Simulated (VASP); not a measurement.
# Bi2AuBrO4 (P1) in VASP: single point with PBE

Aim: the single point of Bi2AuBrO4 with PBE.

Program: VASP 6.6.1. These are calculated values, not measurements. Logs are shortened: lines on timing, memory, paths and dates and some standing lists are left out, and cuts for length are marked.

## 1. The cell of the first run

The typed cell holds 8 atoms: a = 3.814 Å, b = 3.855 Å, c = 8.971 Å, α = 90.80°, β = 89.46°, γ = 90.87°.

## 2. Single point, PBE

Contents of INCAR:

```
SYSTEM = Bi2AuBrO4
PREC = Accurate
ENCUT = 600
EDIFF = 1E-6
ISMEAR = -1
SIGMA = 0.1
LREAL = .False.
LASPH = .True.
NELM = 120
ALGO = Normal
ISIF = 2
LWAVE = .False.
LCHARG = .True.
GGA = PE
LELF = .True.
LVHAR = .True.
NBANDS = 46
GGA_COMPAT = .False.
```

Contents of KPOINTS:

```
Automatic mesh
0
Gamma
  5 5 2
  0.5 0.5 0.5
```

Contents of POSCAR:

```
Bi2AuBrO4
1.0
    3.8136040000     -0.0289300000      0.0178890000
   -0.0289300000      3.8549400000     -0.0266430000
    0.0423710000     -0.0631030000      8.9710650000
Bi O Br Au
2 4 1 1
Direct
    0.4921280000      0.4795600000      0.7201520000
    0.4964530000      0.5127710000      0.2814150000
    0.5162300000      0.9727890000      0.8347960000
    0.0017570000      0.5106900000      0.8706050000
    0.5212910000      0.0217000000      0.1557250000
    0.0227050000      0.4756780000      0.1734810000
    0.0127900000      0.9979680000      0.5102800000
    0.9764980000      0.0086610000      0.9983590000
```

Potentials or basis: VASP PAW PBE potentials, release 64 (Bi_d, O, Br, Au).

The run is started by

```sh
cat potpaw_PBE.64/Bi_d/POTCAR potpaw_PBE.64/O/POTCAR potpaw_PBE.64/Br/POTCAR potpaw_PBE.64/Au/POTCAR > POTCAR
mpirun -np 1 vasp_std > vasp.out
```

OUTCAR:

```text
SYSTEM = Bi2AuBrO4
   PREC = Accurate
   ENCUT = 600
   EDIFF = 1E-6
   ISMEAR = -1
   LREAL = .False.
   LASPH = .True.
   NELM = 120
   ISIF = 2
   GGA = PE

 ion  position               nearest neighbor table
   1  0.492  0.480  0.720-   3 2.15   3 2.22   4 2.30   4 2.38   7 3.19   7 3.30   7 3.34   8 3.64
                             8 3.65   8 3.69   8 3.76
   2  0.496  0.513  0.281-   6 2.06   5 2.19   6 2.23   5 2.28   7 3.32   8 3.66   8 3.67   8 3.74

   3  0.516  0.973  0.835-   1 2.15   1 2.22   8 2.30   8 2.52
   4  0.002  0.511  0.871-   8 2.22   8 2.26   1 2.30   1 2.38
   5  0.521  0.022  0.156-   2 2.19   8 2.23   2 2.28   8 2.52
   6  0.023  0.476  0.173-   2 2.06   2 2.23   8 2.38   8 2.61
   7  0.013  0.998  0.510-   1 3.19   1 3.30   2 3.32   1 3.34
   8  0.976  0.009  0.998-   4 2.22   5 2.23   4 2.26   3 2.30   6 2.38   3 2.52   5 2.52   6 2.61
                             1 3.64   1 3.65   2 3.66   2 3.67   1 3.69   2 3.74   1 3.76

  LATTYP: Found a triclinic cell.
 ALAT       =     5.3816527609
 B/A-ratio  =     0.7163488228
 C/A-ratio  =     2.1778547277
 COS(alpha) =     0.0008597060
 COS(beta)  =     0.4566661303
 COS(gamma) =     0.7056327051

  Lattice vectors:

 A1 = (  -3.7846740000,  -3.8260100000,   0.0087540000)
 A2 = (   0.0289300000,  -3.8549400000,   0.0266430000)
 A3 = (  -7.5848370000,  -0.0052430000,   8.9352870000)

Analysis of symmetry for initial positions (statically):
=====================================================================
 Subroutine PRICEL returns:
 Original cell was already a primitive cell.

 Routine SETGRP: Setting up the symmetry group for a
 triclinic supercell.

 Subroutine GETGRP returns: Found  1 space group operations
 (whereof  1 operations were pure point group operations)
 out of a pool of  2 trial point group operations.

The static configuration has the point symmetry C_1 .

Analysis of symmetry for dynamics (positions and initial velocities):
=====================================================================
 Subroutine PRICEL returns:
 Original cell was already a primitive cell.

 Routine SETGRP: Setting up the symmetry group for a
 triclinic supercell.

 Subroutine GETGRP returns: Found  1 space group operations
 (whereof  1 operations were pure point group operations)
 out of a pool of  2 trial point group operations.

The dynamic configuration has the point symmetry C_1 .

 Subroutine INISYM returns: Found  1 space group operations
 (whereof  1 operations are pure point group operations),
 and found     1 'primitive' translations

----------------------------------------------------------------------------------------

                                     Primitive cell

  volume of cell :     131.8688

  direct lattice vectors                    reciprocal lattice vectors
     3.813604000 -0.028930000  0.017889000     0.262239761  0.001959554 -0.001224794
    -0.028930000  3.854940000 -0.026643000     0.001959555  0.259434664  0.001815624
     0.042371000 -0.063103000  8.971065000    -0.000517107  0.000766583  0.111477320

  length of vectors
     3.813755686  3.855140620  8.971386990     0.262249942  0.259448417  0.111481155

  position of ions in fractional coordinates (direct lattice)
     0.492128000  0.479560000  0.720152000
     0.496453000  0.512771000  0.281415000
     0.516230000  0.972789000  0.834796000
     0.001757000  0.510690000  0.870605000
     0.521291000  0.021700000  0.155725000
     0.022705000  0.475678000  0.173481000
     0.012790000  0.997968000  0.510280000
     0.976498000  0.008661000  0.998359000

  ion indices of the primitive-cell ions
   primitive index   ion index
                 1           1
                 2           2
                 3           3
                 4           4
                 5           5
                 6           6
                 7           7
                 8           8

----------------------------------------------------------------------------------------

 KPOINTS: Automatic mesh

Automatic generation of k-mesh.
 Grid dimensions read from file:
 generate k-points for:    5    5    2

 Generating k-lattice:

  Cartesian coordinates                     Fractional coordinates (reciprocal lattice)
     0.052447952  0.000391911 -0.000244959     0.200000000  0.000000000  0.000000000
     0.000391911  0.051886933  0.000363125     0.000000000  0.200000000  0.000000000
    -0.000258553  0.000383291  0.055738660    -0.000000000  0.000000000  0.500000000

  Length of vectors
     0.052449988  0.051889683  0.055740578

  Shift w.r.t. Gamma in fractional coordinates (k-lattice)
     0.500000000  0.500000000  0.500000000

 Subroutine IBZKPT returns following result:
 ===========================================

 Found     25 irreducible k-points:

 Following reciprocal coordinates:
            Coordinates               Weight
  0.100000  0.100000  0.250000      2.000000
  0.300000  0.100000  0.250000      2.000000
  0.500000  0.100000  0.250000      2.000000
 -0.300000  0.100000  0.250000      2.000000
 -0.100000  0.100000  0.250000      2.000000
  0.100000  0.300000  0.250000      2.000000
[... 16 lines left out ...]
  0.500000 -0.100000  0.250000      2.000000
 -0.300000 -0.100000  0.250000      2.000000
   k-points           NKPTS =     25   k-points in BZ     NKDIM =     25   number of bands    NBANDS=     46
   number of dos      NEDOS =    301   number of ions     NIONS =      8
   total plane-waves  NPLWV =  69120
   dimension x,y,z NGX =    30 NGY =   32 NGZ =   72
   dimension x,y,z NGXF=    60 NGYF=   64 NGZF=  144
   ions per type =               2   4   1   1
   NGX,Y,Z   is equivalent  to a cutoff of  13.08, 13.80, 13.34 a.u.
   NGXF,Y,Z  is equivalent  to a cutoff of  26.15, 27.60, 26.68 a.u.
 SYSTEM =  Bi2AuBrO4
   PREC   = accura    normal or accurate (medium, high low for compatibility)
   ISTART =      0    job   : 0-new  1-cont  2-samecut
   ICHARG =      2    charge: 1-file 2-atom 10-const
   ISPIN  =      1    spin polarized calculation?
   LNONCOLLINEAR =      F non collinear calculations
   LSORBIT =      F    spin-orbit coupling
   LASPH  =      T    aspherical Exc in radial PAW
   ENCUT  =  600.0 eV  44.10 Ry    6.64 a.u.   7.62  7.70 17.92*2*pi/ulx,y,z
   NELM   =    120;   NELMIN=  2; NELMDL= -5     # of ELM steps
   EDIFF  = 0.1E-05   stopping-criterion for ELM
   LREAL  =      F    real-space projection
   EDIFFG = 0.1E-04   stopping-criterion for IOM
   NSW    =      0    number of steps for IOM
   IBRION =     -1    ionic relax: 0-MD 1-quasi-New 2-CG
   NFREE  =      0    steps in history (QN), initial steepest desc. (CG)
   ISIF   =      2    stress and relaxation
   ISYM   =      2    0-nonsym 1-usesym 2-fastsym
   POTIM  = 0.5000    time-step for ionic-motion
   TEBEG  =    0.0;   TEEND  =   0.0 temperature during run
   PSTRESS=    0.0 pullay stress
   NELECT =      72.0000    total number of electrons
   NUPDOWN=      -1.0000    fix difference up-down
   EMIN   =  10.00;   EMAX   =-10.00  energy-range for DOS
   EFERMI =   0.00;   METHOD = LEGACY
   ISMEAR =    -1;   SIGMA  =   0.10  broadening in eV -4-tet -1-fermi 0-gaus
   EFERMI_NEDOS =   21; number of points for ismear=-14 and -15
   IALGO  =     38    algorithm
   IMIX   =      4    mixing-type and parameters
     AMIX     =   0.40;   BMIX     =  1.00
     AMIX_MAG =   1.60;   BMIX_MAG =  1.00
  volume/ion in A,a.u.               =      16.48       111.24
  Fermi-wavevector in a.u.,A,eV,Ry     =   1.338048  2.528544 24.359494  1.790372
  Thomas-Fermi vector in A             =   2.466549
   LORBIT       =      0    0 simple, 1 ext, 2 COOP (PROOUT), +10 PAW based schemes
   GGA     = PE    functional components
   LHFCALC =     F    Hartree Fock is set to
   AEXX    =    0.0000 exact exchange contribution
   IVDW    =     0    specifies the selected vdW correction
   LEPSILON=     F    determine dielectric tensor
   LRPA    =     F    only Hartree local field effects (RPA)
 non-spin polarized calculation
  energy-cutoff  :      600.00
  volume of cell :      131.87
 maximum number of plane-waves:      4416
   NGX = 15   NGY = 15   NGZ = 35

 number of electron      71.9999999 magnetization

 Free energy of the ion-electron system (eV)
  ---------------------------------------------------
  ext. energy  EPLUGINS =         0.00000000
  ---------------------------------------------------
  free energy    TOTEN  =       -36.71682854 eV

  energy without entropy =      -36.53279964  energy(sigma->0) =      -36.62481409

 E-fermi :   5.7371     XC(G=0): -10.6543

 val. band max:        5.7357390534   @ k =   0.5000  -0.3000   0.2500
 cond. band min:       5.7521897695   @ k =   0.5000   0.3000   0.2500
 fundamental gap:      0.0164507161
 Fermi energy:         5.7370754394

 k-point     1 :       0.1000    0.1000    0.2500
  band No.  band energies     occupation
      1     -17.0447      2.00000
      2     -16.8766      2.00000
      3     -16.8632      2.00000
      4     -16.8613      2.00000
      5     -16.8320      2.00000
      6     -16.7821      2.00000
[... 38 lines left out ...]
     45      12.7009      0.00000
     46      13.0015      0.00000

 k-point     2 :       0.3000    0.1000    0.2500
  band No.  band energies     occupation
      1     -17.0156      2.00000
      2     -16.9232      2.00000
      3     -16.8531      2.00000
      4     -16.8282      2.00000
      5     -16.8076      2.00000
      6     -16.7932      2.00000
[... 38 lines left out ...]
     45      13.1905      0.00000
     46      14.2373      0.00000

 k-point     3 :       0.5000    0.1000    0.2500
  band No.  band energies     occupation
      1     -16.9949      2.00000
      2     -16.9585      2.00000
      3     -16.8445      2.00000
      4     -16.8239      2.00000
      5     -16.7999      2.00000
      6     -16.7847      2.00000
[... 38 lines left out ...]
     45      13.2668      0.00000
     46      13.8249      0.00000

 k-point     4 :      -0.3000    0.1000    0.2500
  band No.  band energies     occupation
      1     -17.0156      2.00000
      2     -16.9231      2.00000
      3     -16.8526      2.00000
      4     -16.8282      2.00000
      5     -16.8054      2.00000
      6     -16.7938      2.00000
[... 920 lines left out ...]
     45      13.1639      0.00000
     46      14.2512      0.00000

 k-point    23 :       0.5000   -0.1000    0.2500
  band No.  band energies     occupation
      1     -16.9949      2.00000
      2     -16.9586      2.00000
      3     -16.8445      2.00000
      4     -16.8239      2.00000
      5     -16.7999      2.00000
      6     -16.7846      2.00000
[... 38 lines left out ...]
     45      13.2583      0.00000
     46      13.8685      0.00000

 k-point    24 :      -0.3000   -0.1000    0.2500
  band No.  band energies     occupation
      1     -17.0156      2.00000
      2     -16.9232      2.00000
      3     -16.8531      2.00000
      4     -16.8282      2.00000
      5     -16.8076      2.00000
      6     -16.7931      2.00000
[... 38 lines left out ...]
     45      13.2005      0.00000
     46      14.2103      0.00000

 [... further k-points ...]

------------------------ aborting loop because EDIFF is reached ----------------------------------------

  FORCE on cell =-STRESS in cart. coord.  units (eV):
  Direction    XX          YY          ZZ          XY          YZ          ZX
  --------------------------------------------------------------------------------------
  -------------------------------------------------------------------------------------
  Total        7.0111352      6.0321056      4.2905138      0.8684566      0.1396540      0.9036097
  in kB       85.1837885     73.2887892     52.1288222     10.5515617      1.6967664     10.9786643
  external PRESSURE =      70.2004666 kB  Pullay stress =       0.0000000 kB

 VOLUME and BASIS-vectors are now :
 -----------------------------------------------------------------------------
  energy-cutoff  :      600.00
  volume of cell :      131.87
      direct lattice vectors                 reciprocal lattice vectors
     3.813604000 -0.028930000  0.017889000     0.262239761  0.001959554 -0.001224794
    -0.028930000  3.854940000 -0.026643000     0.001959555  0.259434664  0.001815624
     0.042371000 -0.063103000  8.971065000    -0.000517107  0.000766583  0.111477320

 POSITION                                       TOTAL-FORCE (eV/Angst)
 -----------------------------------------------------------------------------------
      1.89342      1.78899      6.45656         0.172798     -0.160478      0.293589
      1.89036      1.94458      2.51981         1.047597      0.261748      1.020911
      1.97593      3.68243      7.47233        -0.467849      1.016058      0.828196
      0.02881      1.91369      7.79668        -0.126206     -0.302806     -0.792994
      1.99397      0.05874      1.40577        -0.372503     -0.869786     -0.408248
      0.08018      1.82211      1.54404        -1.169621      0.232753     -1.442664
      0.04153      3.81454      4.55139        -0.070076     -0.041584     -0.028547
      3.76603     -0.05786      8.97358         0.985860     -0.135905      0.529756
 -----------------------------------------------------------------------------------
    total drift:                               -0.000579     -0.000158      0.000817

  FREE ENERGIE OF THE ION-ELECTRON SYSTEM (eV)
  ---------------------------------------------------
  free  energy   TOTEN  =       -36.7168285383 eV

  energy  without entropy=      -36.5327996363  energy(sigma->0) =      -36.62481409
```

Run time: 4.8 min. Hardware: 1 thread of Intel Xeon (Emerald Rapids), shared host; peak memory 0.36 GiB.

Results:

```yaml
Free_energy: -36.7168 eV
Pressure: 7.0 GPa
Largest_force: 1.872 eV/Å
Band_gap_on_the_k_mesh: zero (bands 36 and 37 overlap by 0.14 eV)
```

Forces in eV/Å, atoms in the order of the input:
```
Bi   0.173 -0.160  0.294
Bi   1.048  0.262  1.021
O   -0.468  1.016  0.828
O   -0.126 -0.303 -0.793
O   -0.373 -0.870 -0.408
O   -1.170  0.233 -1.443
Br  -0.070 -0.042 -0.029
Au   0.986 -0.136  0.530
```

Levels at points of the mesh, in eV from the Fermi level:
| k point | band 32 | band 33 | band 34 | band 35 | band 36 | band 37 | band 38 | band 39 | band 40 | band 41 |
| --- | --- | --- | --- | --- | --- | --- | --- | --- | --- | --- |
| (0.10, 0.10, 0.25) | -1.56 | -1.33 | -1.16 | -0.26 | 0.08 | 0.21 | 1.90 | 3.36 | 4.22 | 4.58 |

Caveat: the cell stands under pressure; spin-orbit coupling is left out, which moves the levels of the heavy elements; forces of over 1 eV/Å act on the atoms, so gaps and moduli don't describe the material at rest.
